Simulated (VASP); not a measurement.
# CdO (Fm-3m) in VASP: elastic constants with PBE

Aim: the elastic constants of CdO with PBE.

All numbers are computed with VASP 6.6.1; they aren't measurements. Logs are shortened: lines on timing, memory, paths and dates and some standing lists are left out, and cuts for length are marked.

### Step 1. The cell of the first run

It takes space group Fm-3m (No. 225, cubic). Conventional cell: a = 4.769 Å, b = 4.769 Å, c = 4.769 Å, α = 90.00°, β = 90.00°, γ = 90.00°. Cd (site symmetry m-3m) has 6 O at 2.38 Å within 3.1 Å. Within 3.1 Å of O (site symmetry m-3m) lie 6 Cd at 2.38 Å.

### Step 2. Elastic constants, PBE

The input, INCAR:

```
ALGO = Normal ; EDIFF = 1E-8
ENCUT = 600 ; GGA = PE
GGA_COMPAT = F ; IBRION = 6
ISIF = 3 ; ISMEAR = -1
LASPH = T ; LCHARG = F
LREAL = F ; LWAVE = F
NELM = 120 ; NFREE = 2
NSW = 1 ; POTIM = 0.015
PREC = Accurate ; SIGMA = 0.15
```

The input, KPOINTS:

```
k-points
0
Gamma
  20 20 20
```

The input, POSCAR:

```
CdO
1.0
    0.0000000000      2.3842771633      2.3842771633
    2.3842771633      0.0000000000      2.3842771633
    2.3842771633      2.3842771633      0.0000000000
Cd O
1 1
Direct
    0.5000000000      0.5000000000      0.5000000000
    0.0000000000      0.0000000000      0.0000000000
```

Potentials or basis: VASP PAW PBE potentials, release 64 (Cd, O).

Command:

```bash
cat potpaw_PBE.64/Cd/POTCAR potpaw_PBE.64/O/POTCAR > POTCAR
mpirun -np 1 vasp_std > vasp.out
```

OUTCAR:

```text
EDIFF = 1E-8
   ENCUT = 600
   GGA = PE
   IBRION = 6
   ISIF = 3
   ISMEAR = -1
   LASPH = T
   LREAL = F
   NELM = 120
   NFREE = 2
   NSW = 1
   POTIM = 0.015
   PREC = Accurate

 ion  position               nearest neighbor table
   1  0.500  0.500  0.500-   2 2.38   2 2.38   2 2.38   2 2.38   2 2.38   2 2.38
   2  0.000  0.000  0.000-   1 2.38   1 2.38   1 2.38   1 2.38   1 2.38   1 2.38

  LATTYP: Found a face centered cubic cell.
 ALAT       =     4.7685543266

  Lattice vectors:

 A1 = (   0.0000000000,   2.3842771633,   2.3842771633)
 A2 = (   2.3842771633,   0.0000000000,   2.3842771633)
 A3 = (   2.3842771633,   2.3842771633,   0.0000000000)

Analysis of symmetry for initial positions (statically):
=====================================================================
 Subroutine PRICEL returns:
 Original cell was already a primitive cell.

 Routine SETGRP: Setting up the symmetry group for a
 face centered cubic supercell.

 Subroutine GETGRP returns: Found 48 space group operations
 (whereof 48 operations were pure point group operations)
 out of a pool of 48 trial point group operations.

The static configuration has the point symmetry O_h .

Analysis of symmetry for dynamics (positions and initial velocities):
=====================================================================
 Subroutine PRICEL returns:
 Original cell was already a primitive cell.

 Routine SETGRP: Setting up the symmetry group for a
 face centered cubic supercell.

 Subroutine GETGRP returns: Found 48 space group operations
 (whereof 48 operations were pure point group operations)
 out of a pool of 48 trial point group operations.

The dynamic configuration has the point symmetry O_h .

 Subroutine INISYM returns: Found 48 space group operations
 (whereof 48 operations are pure point group operations),
 and found     1 'primitive' translations

----------------------------------------------------------------------------------------

                                     Primitive cell

  volume of cell :      27.1082

  direct lattice vectors                    reciprocal lattice vectors
     0.000000000  2.384277163  2.384277163    -0.209707163  0.209707163  0.209707163
     2.384277163  0.000000000  2.384277163     0.209707163 -0.209707163  0.209707163
     2.384277163  2.384277163  0.000000000     0.209707163  0.209707163 -0.209707163

  length of vectors
     3.371877101  3.371877101  3.371877101     0.363223461  0.363223461  0.363223461

  position of ions in fractional coordinates (direct lattice)
     0.500000000  0.500000000  0.500000000
     0.000000000  0.000000000  0.000000000

  ion indices of the primitive-cell ions
   primitive index   ion index
                 1           1
                 2           2

----------------------------------------------------------------------------------------

 KPOINTS: k-points

Automatic generation of k-mesh.
 Grid dimensions read from file:
 generate k-points for:   20   20   20

 Generating k-lattice:

  Cartesian coordinates                     Fractional coordinates (reciprocal lattice)
    -0.010485358  0.010485358  0.010485358     0.050000000  0.000000000  0.000000000
     0.010485358 -0.010485358  0.010485358     0.000000000  0.050000000  0.000000000
     0.010485358  0.010485358 -0.010485358     0.000000000  0.000000000  0.050000000

  Length of vectors
     0.018161173  0.018161173  0.018161173

  Shift w.r.t. Gamma in fractional coordinates (k-lattice)
     0.000000000  0.000000000  0.000000000

 Subroutine IBZKPT returns following result:
 ===========================================

 Found    256 irreducible k-points:

 Following reciprocal coordinates:
            Coordinates               Weight
  0.000000  0.000000  0.000000      1.000000
[... 57 lines left out ...]
   ISMEAR =    -1;   SIGMA  =   0.15  broadening in eV -4-tet -1-fermi 0-gaus
   EFERMI_NEDOS =   21; number of points for ismear=-14 and -15
   IALGO  =     38    algorithm
   IMIX   =      4    mixing-type and parameters
     AMIX     =   0.40;   BMIX     =  1.00
     AMIX_MAG =   1.60;   BMIX_MAG =  1.00
  volume/ion in A,a.u.               =      13.55        91.47
  Fermi-wavevector in a.u.,A,eV,Ry     =   1.428233  2.698968 27.753820  2.039848
  Thomas-Fermi vector in A             =   2.548316
   LORBIT       =      0    0 simple, 1 ext, 2 COOP (PROOUT), +10 PAW based schemes
   GGA     = PE    functional components
   LHFCALC =     F    Hartree Fock is set to
   AEXX    =    0.0000 exact exchange contribution
   IVDW    =     0    specifies the selected vdW correction
   LEPSILON=     F    determine dielectric tensor
   LRPA    =     F    only Hartree local field effects (RPA)
 finite differences with symmetry
 non-spin polarized calculation
  energy-cutoff  :      600.00
  volume of cell :       27.11
 maximum number of plane-waves:       934
   NGX = 13   NGY = 13   NGZ = 13

--------------------------------------- Ionic step        1  -------------------------------------------

 number of electron      17.9999994 magnetization

 Free energy of the ion-electron system (eV)
  ---------------------------------------------------
  ext. energy  EPLUGINS =         0.00000000
  ---------------------------------------------------
  free energy    TOTEN  =        -7.73360327 eV

  energy without entropy =       -7.72483386  energy(sigma->0) =       -7.72921857

------------------------ aborting loop because EDIFF is reached ----------------------------------------

  FORCE on cell =-STRESS in cart. coord.  units (eV):
  Direction    XX          YY          ZZ          XY          YZ          ZX
  --------------------------------------------------------------------------------------
  -------------------------------------------------------------------------------------
  Total        0.1694272      0.1694272      0.1694272      0.0000000      0.0000000     -0.0000000
  in kB       10.0136753     10.0136753     10.0136753      0.0000000      0.0000000     -0.0000000
  external PRESSURE =      10.0136753 kB  Pullay stress =       0.0000000 kB
[... 89 lines left out ...]
  FREE ENERGIE OF THE ION-ELECTRON SYSTEM (eV)
  ---------------------------------------------------
  free  energy   TOTEN  =        -7.7271948573 eV

  energy  without entropy=       -7.7187605958  energy(sigma->0) =       -7.72297773

[... ionic steps 4 to 14 ...]

--------------------------------------- Ionic step       15  -------------------------------------------

 number of electron      17.9999997 magnetization

------------------------ aborting loop because EDIFF is reached ----------------------------------------
[... 67 lines left out ...]
--------------------------------------- Ionic step       17  -------------------------------------------

 number of electron      17.9999996 magnetization

 Free energy of the ion-electron system (eV)
  ---------------------------------------------------
  ext. energy  EPLUGINS =         0.00000000
  ---------------------------------------------------
  free energy    TOTEN  =        -7.73326641 eV

  energy without entropy =       -7.72449990  energy(sigma->0) =       -7.72888315

 E-fermi :   2.0811     XC(G=0): -11.4530

 val. band max:        1.9487884272   @ k =  -0.0500   0.0500   0.0000
 cond. band min:       2.1664836165   @ k =   0.1000   0.0500   0.0000
 fundamental gap:      0.2176951893
 Fermi energy:         2.0811194725

 k-point     1 :       0.0000    0.0000    0.0000
  band No.  band energies     occupation
      1     -15.4269      2.00000
      2      -5.0031      2.00000
      3      -5.0031      2.00000
      4      -5.0028      2.00000
      5      -4.7258      2.00000
      6      -4.7249      2.00000
      7       0.4579      1.99996
      8       0.4579      1.99996
      9       0.4583      1.99996
     10       1.1199      1.99671
     11      16.5507      0.00000
     12      18.3556      0.00000
     13      18.3556      0.00000
[... 354 lines left out ...]
  band No.  band energies     occupation
      1     -14.8422      2.00000
      2      -5.5915      2.00000
      3      -5.4201      2.00000
      4      -5.3623      2.00000
      5      -4.6104      2.00000
      6      -4.5508      2.00000
      7      -1.9980      2.00000
      8       1.2190      1.99364
      9       1.5291      1.95080
     10       5.5011      0.00000
     11       9.6214      0.00000
     12      13.6216      0.00000
     13      13.9775      0.00000

 [... further k-points ...]

------------------------ aborting loop because EDIFF is reached ----------------------------------------

  FORCE on cell =-STRESS in cart. coord.  units (eV):
  Direction    XX          YY          ZZ          XY          YZ          ZX
  --------------------------------------------------------------------------------------
  -------------------------------------------------------------------------------------
  Total        0.1764229      0.1692481      0.1692481      0.0000000      0.0000000      0.0000000
  in kB       10.4271401     10.0030903     10.0030903      0.0000000      0.0000000      0.0000000
  external PRESSURE =      10.1444402 kB  Pullay stress =       0.0000000 kB
[... 17 lines left out ...]
  FREE ENERGIE OF THE ION-ELECTRON SYSTEM (eV)
  ---------------------------------------------------
  free  energy   TOTEN  =        -7.7332664073 eV

  energy  without entropy=       -7.7244998963  energy(sigma->0) =       -7.72888315

 INTERNAL STRAIN TENSORS FROM STRAINED CELLS
 ============================================

 INTERNAL STRAIN TENSOR FOR ION    1 for displacements in x,y,z  (eV/Angst):
          X           Y           Z          XY          YZ          ZX
  --------------------------------------------------------------------------------
  x     0.00000     0.00000     0.00000     0.00000     0.00000    -0.00000
  y    -0.00000     0.00000     0.00000    -0.00000     0.00000    -0.00000
  z     0.00000    -0.00000     0.00000    -0.00000     0.00000     0.00000

 INTERNAL STRAIN TENSORS FROM DISPLACED ATOMS
 ============================================

 INTERNAL STRAIN TENSOR FOR ION    1 for displacements in x,y,z  (eV/Angst):
          X           Y           Z          XY          YZ          ZX
  --------------------------------------------------------------------------------
  x     0.00000     0.00000     0.00000     0.00000     0.00000     0.00000
  y     0.00000     0.00000     0.00000     0.00000     0.00000     0.00000
  z     0.00000     0.00000     0.00000     0.00000     0.00000     0.00000

 INTERNAL STRAIN TENSOR FOR ION    2 for displacements in x,y,z  (eV/Angst):
          X           Y           Z          XY          YZ          ZX
  --------------------------------------------------------------------------------
  x     0.00000     0.00000     0.00000     0.00000     0.00000     0.00000
  y     0.00000     0.00000     0.00000     0.00000     0.00000     0.00000
  z     0.00000     0.00000     0.00000     0.00000     0.00000     0.00000

 Eigenvectors and eigenvalues of the dynamical matrix
 ----------------------------------------------------

   1 f  =    7.243040 THz    45.509365 2PiTHz  241.601822 cm-1    29.954795 meV
             X         Y         Z           dx          dy          dz
      2.384277  2.384277  2.384277     0.000000    0.352964    0.000000
      0.000000  0.000000  0.000000     0.000000   -0.935637    0.000000
[... 21 lines left out ...]
   6 f/i=    0.000180 THz     0.001133 2PiTHz    0.006017 cm-1     0.000746 meV
             X         Y         Z           dx          dy          dz
      2.384277  2.384277  2.384277     0.000000    0.000000    0.935637
      0.000000  0.000000  0.000000     0.000000    0.000000    0.352964

--------------------------------------------------------------------------------------------------------

 ELASTIC MODULI CONTR FROM IONIC RELAXATION (kBar)
 Direction    XX          YY          ZZ          XY          YZ          ZX
 --------------------------------------------------------------------------------
 XX           0.0000      0.0000      0.0000      0.0000      0.0000      0.0000
 YY           0.0000      0.0000      0.0000      0.0000      0.0000      0.0000
 ZZ           0.0000      0.0000      0.0000      0.0000      0.0000      0.0000
 XY           0.0000      0.0000      0.0000      0.0000      0.0000      0.0000
 YZ           0.0000      0.0000      0.0000      0.0000      0.0000      0.0000
 ZX           0.0000      0.0000      0.0000      0.0000      0.0000      0.0000
 --------------------------------------------------------------------------------

 TOTAL ELASTIC MODULI (kBar)
 Direction    XX          YY          ZZ          XY          YZ          ZX
 --------------------------------------------------------------------------------
 XX        1904.7829    989.3416    989.3416      0.0000     -0.0000      0.0000
 YY         989.3416   1904.7829    989.3416     -0.0000     -0.0000     -0.0000
 ZZ         989.3416    989.3416   1904.7829      0.0000      0.0000     -0.0000
 XY           0.0000     -0.0000      0.0000    458.3269     -0.0000      0.0000
 YZ          -0.0000     -0.0000      0.0000     -0.0000    458.3269      0.0000
 ZX           0.0000     -0.0000     -0.0000      0.0000      0.0000    458.3269
 --------------------------------------------------------------------------------
```

Run time: 67 min. Hardware: 1 thread of Intel Xeon Platinum 8375C at 2.90GHz (Ice Lake), shared host; peak memory 1.5 GiB.

Results:

```yaml
Elastic_constants_C11_C12_C44: 191, 100, 46 GPa
Voigt_bulk_modulus: 130 GPa
Highest_phonon_frequency_at_Γ_LO-TO_splitting_left_out: 242 cm⁻¹
```

Phonon frequencies in cm⁻¹ (negative: imaginary):
| q point | frequencies |
| --- | --- |
| (0.000, 0.000, 0.000) | 0 0 0 242 242 242 |

Elastic tensor in Voigt notation (GPa, in the Cartesian axes of the cell as first typed):
```
191 100 100   0   0   0
100 191 100   0   0   0
100 100 191   0   0   0
  0   0   0  46   0   0
  0   0   0   0  46   0
  0   0   0   0   0  46
```

Clamped-ion elastic tensor (GPa):
```
191 100 100   0   0   0
100 191 100   0   0   0
100 100 191   0   0   0
  0   0   0  46   0   0
  0   0   0   0  46   0
  0   0   0   0   0  46
```

Pressure term: the cell is under a pressure of 1.0 GPa, the mean of the first three numbers on OUTCAR's first "in kB" line. VASP's IBRION = 6 tables leave the pressure out of the nine constants of the upper-left block (C11, C12, …, C33). This is a convention, and it matters only for a stressed cell: the moduli and the test of stability need the slopes of stress against strain, which include it. So 1.0 GPa was added to those nine, and the others, such as C44, are unchanged. That makes C11 191 GPa in place of 190, and the Voigt bulk modulus 130 GPa in place of 129. The table in the OUTCAR excerpt is as VASP printed it.

Caveat: the cell is under stress, which shifts elastic constants.
